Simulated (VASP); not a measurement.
# Ga (C2) in VASP: single point with PBEsol

Aim: the single point of Ga with PBEsol.

Program: VASP 6.6.1. These are calculated values, not measurements. Logs are shortened: lines on timing, memory, paths and dates and some standing lists are left out, and cuts for length are marked.

### 1 The cell of the first run

Symmetry: C2, No. 5, monoclinic system. Conventional cell: a = 4.861 Å, b = 7.887 Å, c = 4.720 Å, α = 90.00°, β = 90.67°, γ = 90.00°. Ga (site symmetry 1) has 7 Ga at 2.61 to 2.88 Å within 3.4 Å. Ga (site symmetry 1) has 7 Ga at 2.61 to 2.90 Å within 3.4 Å.

### 2 Single point, PBEsol (strained and its atoms moved)

File INCAR:

```
SYSTEM = Ga
  ALGO = Fast
  EDIFF = 1E-6
  ENCUT = 520
  GGA = PS
  ISIF = 2
  ISMEAR = 0
  LASPH = .True.
  LCHARG = .False.
  LREAL = .False.
  LWAVE = .False.
  NBANDS = 34
  NELM = 60
  PREC = Accurate
  SIGMA = 0.1
```

File KPOINTS:

```
k-points
0
Gamma
  10 10 8
  0 0 0
```

File POSCAR:

```
Ga
1.0
    3.9434887216     -2.4305135594      0.0143087717
    3.9434887216      2.4305135594     -0.0143087717
    0.0000000000     -0.0276027621      4.7200723191
Ga
4
Direct
    0.9975803165      0.3334256599      0.2527428222
    0.3334256599      0.9975803165      0.7472571778
    0.0083132529      0.6606807708      0.7480704269
    0.6606807708      0.0083132529      0.2519295731
```

Potentials or basis: VASP PAW PBE potentials, release 64 (Ga_d).

Launch:

```
> cat potpaw_PBE.64/Ga_d/POTCAR > POTCAR
> mpirun -np 1 vasp_std > vasp.out
```

OUTCAR:

```text
SYSTEM = Ga
   EDIFF = 1E-6
   ENCUT = 520
   GGA = PS
   ISIF = 2
   ISMEAR = 0
   LASPH = .True.
   LREAL = .False.
   NELM = 60
   PREC = Accurate

 ion  position               nearest neighbor table
   1  0.998  0.333  0.253-   4 2.61   4 2.75   3 2.79   4 2.80   3 2.84   2 2.86   2 2.88
   2  0.333  0.998  0.747-   3 2.61   3 2.75   4 2.79   3 2.80   4 2.84   1 2.86   1 2.88
   3  0.008  0.661  0.748-   2 2.61   2 2.75   1 2.79   2 2.80   1 2.84   4 2.90   4 2.90
   4  0.661  0.008  0.252-   1 2.61   1 2.75   2 2.79   1 2.80   2 2.84   3 2.90   3 2.90

  LATTYP: Found a base centered monoclinic cell.
 ALAT       =     4.8611113558
 B/A-ratio  =     1.6224638495
 C/A-ratio  =     0.9710028598
 COS(beta)  =    -0.0117346884

  Lattice vectors:

 A1 = (   3.9434887216,   2.4305135594,  -0.0143087717)
 A2 = (  -3.9434887216,   2.4305135594,  -0.0143087717)
 A3 = (   0.0000000000,  -0.0276027621,   4.7200723191)

Analysis of symmetry for initial positions (statically):
=====================================================================
 Subroutine PRICEL returns:
 Original cell was already a primitive cell.

 Routine SETGRP: Setting up the symmetry group for a
 base centered monoclinic supercell.

 Subroutine GETGRP returns: Found  2 space group operations
 (whereof  2 operations were pure point group operations)
 out of a pool of  4 trial point group operations.

The static configuration has the point symmetry C_2 .

Analysis of symmetry for dynamics (positions and initial velocities):
=====================================================================
 Subroutine PRICEL returns:
 Original cell was already a primitive cell.

 Routine SETGRP: Setting up the symmetry group for a
 base centered monoclinic supercell.

 Subroutine GETGRP returns: Found  2 space group operations
 (whereof  2 operations were pure point group operations)
 out of a pool of  4 trial point group operations.

The dynamic configuration has the point symmetry C_2 .

 Subroutine INISYM returns: Found  2 space group operations
 (whereof  2 operations are pure point group operations),
 and found     1 'primitive' translations

----------------------------------------------------------------------------------------

                                     Primitive cell

  volume of cell :      90.4779

  direct lattice vectors                    reciprocal lattice vectors
     3.943488722 -2.430513559  0.014308772     0.126791284 -0.205724923 -0.001203070
     3.943488722  2.430513559 -0.014308772     0.126791284  0.205724923  0.001203070
     0.000000000 -0.027602762  4.720072319     0.000000000  0.001247299  0.211868455

  length of vectors
     4.632354067  4.632354067  4.720153028     0.241661377  0.241661377  0.211872126

  position of ions in fractional coordinates (direct lattice)
     0.997580316  0.333425660  0.252742822
     0.333425660  0.997580316  0.747257178
     0.008313253  0.660680771  0.748070427
     0.660680771  0.008313253  0.251929573

  ion indices of the primitive-cell ions
   primitive index   ion index
                 1           1
                 2           2
                 3           3
                 4           4

----------------------------------------------------------------------------------------

 KPOINTS: k-points

Automatic generation of k-mesh.
 Grid dimensions read from file:
 generate k-points for:   10   10    8

 Generating k-lattice:

  Cartesian coordinates                     Fractional coordinates (reciprocal lattice)
     0.012679128 -0.020572492 -0.000120307     0.100000000 -0.000000000  0.000000000
     0.012679128  0.020572492  0.000120307    -0.000000000  0.100000000  0.000000000
     0.000000000  0.000155912  0.026483557    -0.000000000  0.000000000  0.125000000

  Length of vectors
     0.024166138  0.024166138  0.026484016

  Shift w.r.t. Gamma in fractional coordinates (k-lattice)
     0.000000000  0.000000000  0.000000000

 Subroutine IBZKPT returns following result:
 ===========================================

 Found    227 irreducible k-points:

 Following reciprocal coordinates:
            Coordinates               Weight
  0.000000  0.000000  0.000000      1.000000
  0.100000  0.000000 -0.000000      4.000000
  0.200000  0.000000 -0.000000      4.000000
  0.300000  0.000000  0.000000      4.000000
  0.400000  0.000000  0.000000      4.000000
  0.500000  0.000000 -0.000000      2.000000
[... 16 lines left out ...]
  0.300000  0.300000  0.000000      2.000000
  0.400000  0.300000  0.000000      4.000000
 [... further k-points ...]
   k-points           NKPTS =    227   k-points in BZ     NKDIM =    227   number of bands    NBANDS=     34
   number of dos      NEDOS =    301   number of ions     NIONS =      4
   total plane-waves  NPLWV =  46656
   dimension x,y,z NGX =    36 NGY =   36 NGZ =   36
   dimension x,y,z NGXF=    72 NGYF=   72 NGZF=   72
   ions per type =               4
   NGX,Y,Z   is equivalent  to a cutoff of  12.92, 12.92, 12.68 a.u.
   NGXF,Y,Z  is equivalent  to a cutoff of  25.84, 25.84, 25.36 a.u.
 SYSTEM =  Ga
   PREC   = accura    normal or accurate (medium, high low for compatibility)
   ISTART =      0    job   : 0-new  1-cont  2-samecut
   ICHARG =      2    charge: 1-file 2-atom 10-const
   ISPIN  =      1    spin polarized calculation?
   LNONCOLLINEAR =      F non collinear calculations
   LSORBIT =      F    spin-orbit coupling
   LASPH  =      T    aspherical Exc in radial PAW
   ENCUT  =  520.0 eV  38.22 Ry    6.18 a.u.   8.61  8.61  8.78*2*pi/ulx,y,z
   NELM   =     60;   NELMIN=  2; NELMDL= -5     # of ELM steps
   EDIFF  = 0.1E-05   stopping-criterion for ELM
   LREAL  =      F    real-space projection
   EDIFFG = 0.1E-04   stopping-criterion for IOM
   NSW    =      0    number of steps for IOM
   IBRION =     -1    ionic relax: 0-MD 1-quasi-New 2-CG
   NFREE  =      0    steps in history (QN), initial steepest desc. (CG)
   ISIF   =      2    stress and relaxation
   ISYM   =      2    0-nonsym 1-usesym 2-fastsym
   POTIM  = 0.5000    time-step for ionic-motion
   TEBEG  =    0.0;   TEEND  =   0.0 temperature during run
   PSTRESS=    0.0 pullay stress
   NELECT =      52.0000    total number of electrons
   NUPDOWN=      -1.0000    fix difference up-down
   EMIN   =  10.00;   EMAX   =-10.00  energy-range for DOS
   EFERMI =   0.00;   METHOD = LEGACY
   ISMEAR =     0;   SIGMA  =   0.10  broadening in eV -4-tet -1-fermi 0-gaus
   EFERMI_NEDOS =   21; number of points for ismear=-14 and -15
   IALGO  =     68    algorithm
   IMIX   =      4    mixing-type and parameters
     AMIX     =   0.40;   BMIX     =  1.00
     AMIX_MAG =   1.60;   BMIX_MAG =  1.00
  volume/ion in A,a.u.               =      22.62       152.64
  Fermi-wavevector in a.u.,A,eV,Ry     =   1.361116  2.572136 25.206656  1.852637
  Thomas-Fermi vector in A             =   2.487720
   LORBIT       =      0    0 simple, 1 ext, 2 COOP (PROOUT), +10 PAW based schemes
   GGA     = PS    functional components
   LHFCALC =     F    Hartree Fock is set to
   AEXX    =    0.0000 exact exchange contribution
   IVDW    =     0    specifies the selected vdW correction
   LEPSILON=     F    determine dielectric tensor
   LRPA    =     F    only Hartree local field effects (RPA)
 non-spin polarized calculation
 RMM-DIIS sequential band-by-band and
 Gauss-broadening in eV      SIGMA  =   0.10
  energy-cutoff  :      520.00
  volume of cell :       90.48
 maximum number of plane-waves:      2457
   NGX = 17   NGY = 17   NGZ = 17

 number of electron      51.9999984 magnetization

 Free energy of the ion-electron system (eV)
  ---------------------------------------------------
  ext. energy  EPLUGINS =         0.00000000
  ---------------------------------------------------
  free energy    TOTEN  =       -13.13553379 eV

  energy without entropy =      -13.12980744  energy(sigma->0) =      -13.13267062

 E-fermi :   3.6562     XC(G=0): -10.0450

 val. band max:        3.6552872330   @ k =  -0.3000   0.2000   0.1250
 cond. band min:       3.6575187661   @ k =   0.2000  -0.3000   0.1250
 fundamental gap:      0.0022315331
 Fermi energy:         3.6562266463

 k-point     1 :       0.0000    0.0000    0.0000
  band No.  band energies     occupation
      1     -11.2371      2.00000
      2     -11.2281      2.00000
      3     -11.2005      2.00000
      4     -11.1843      2.00000
      5     -11.1325      2.00000
      6     -11.1205      2.00000
[... 26 lines left out ...]
     33       9.0305      0.00000
     34       9.7144      0.00000

 k-point     2 :       0.1000    0.0000   -0.0000
  band No.  band energies     occupation
      1     -11.2345      2.00000
      2     -11.2245      2.00000
      3     -11.2080      2.00000
      4     -11.1888      2.00000
      5     -11.1412      2.00000
      6     -11.1382      2.00000
[... 26 lines left out ...]
     33       9.4237      0.00000
     34       9.7450      0.00000

 k-point     3 :       0.2000    0.0000   -0.0000
  band No.  band energies     occupation
      1     -11.2287      2.00000
      2     -11.2228      2.00000
      3     -11.2135      2.00000
      4     -11.2013      2.00000
      5     -11.1724      2.00000
      6     -11.1435      2.00000
[... 26 lines left out ...]
     33       9.5640      0.00000
     34      10.3560      0.00000
[... 704 lines left out ...]
 k-point    23 :       0.3000    0.3000    0.0000
  band No.  band energies     occupation
      1     -11.2481      2.00000
      2     -11.2454      2.00000
      3     -11.1846      2.00000
      4     -11.1820      2.00000
      5     -11.1766      2.00000
      6     -11.1586      2.00000
[... 26 lines left out ...]
     33       8.8367      0.00000
     34      10.6722      0.00000

 k-point    24 :       0.4000    0.3000    0.0000
  band No.  band energies     occupation
      1     -11.2595      2.00000
      2     -11.2442      2.00000
      3     -11.2069      2.00000
      4     -11.1807      2.00000
      5     -11.1688      2.00000
      6     -11.1563      2.00000
[... 26 lines left out ...]
     33       9.8257      0.00000
     34      10.9137      0.00000

 [... further k-points ...]

------------------------ aborting loop because EDIFF is reached ----------------------------------------

  FORCE on cell =-STRESS in cart. coord.  units (eV):
  Direction    XX          YY          ZZ          XY          YZ          ZX
  --------------------------------------------------------------------------------------
  -------------------------------------------------------------------------------------
  Total       -2.8912972     -3.0251021     -2.7111025      0.0000000      0.1185558      0.0000000
  in kB      -51.1989400    -53.5683508    -48.0080613      0.0000000      2.0993798      0.0000000
  external PRESSURE =     -50.9251174 kB  Pullay stress =       0.0000000 kB

 VOLUME and BASIS-vectors are now :
 -----------------------------------------------------------------------------
  energy-cutoff  :      520.00
  volume of cell :       90.48
      direct lattice vectors                 reciprocal lattice vectors
     3.943488722 -2.430513559  0.014308772     0.126791284 -0.205724923 -0.001203070
     3.943488722  2.430513559 -0.014308772     0.126791284  0.205724923  0.001203070
     0.000000000 -0.027602762  4.720072319     0.000000000  0.001247299  0.211868455

 POSITION                                       TOTAL-FORCE (eV/Angst)
 -----------------------------------------------------------------------------------
      5.24881     -1.62121      1.20247        -0.142173     -0.007530     -0.061517
      5.24881      1.59361      3.51760        -0.142173      0.007530      0.061517
      2.63817      1.56494      3.52161         0.142173      0.179765      0.055536
      2.63817     -1.59254      1.19846         0.142173     -0.179765     -0.055536
 -----------------------------------------------------------------------------------
    total drift:                               -0.000597     -0.000000     -0.000000

  FREE ENERGIE OF THE ION-ELECTRON SYSTEM (eV)
  ---------------------------------------------------
  free  energy   TOTEN  =       -13.1355337930 eV

  energy  without entropy=      -13.1298074414  energy(sigma->0) =      -13.13267062
```

Run time: 7.9 min. Hardware: 1 thread of AMD EPYC 9755, shared host; peak memory 0.53 GiB.

Results:

```
Free energy            : -13.1355 eV
Pressure               : -5.1 GPa
Largest force          : 0.236 eV/Å
Band gap on the k mesh : zero (bands 26 and 27 overlap by 0.54 eV)
```

Forces on the atoms (eV/Å):
```
Ga  -0.142 -0.008 -0.062
Ga  -0.142  0.008  0.062
Ga   0.142  0.180  0.056
Ga   0.142 -0.180 -0.056
```

Stress tensor (GPa, compression positive):
```
-5.12  0.00  0.00
 0.00 -5.36  0.21
 0.00  0.21 -4.80
```

Caveat: the cell differs from its parent crystal (strained and its atoms moved); the cell stands under tension; the PAW data sets were made with another functional, which shifts forces and pressure a little.
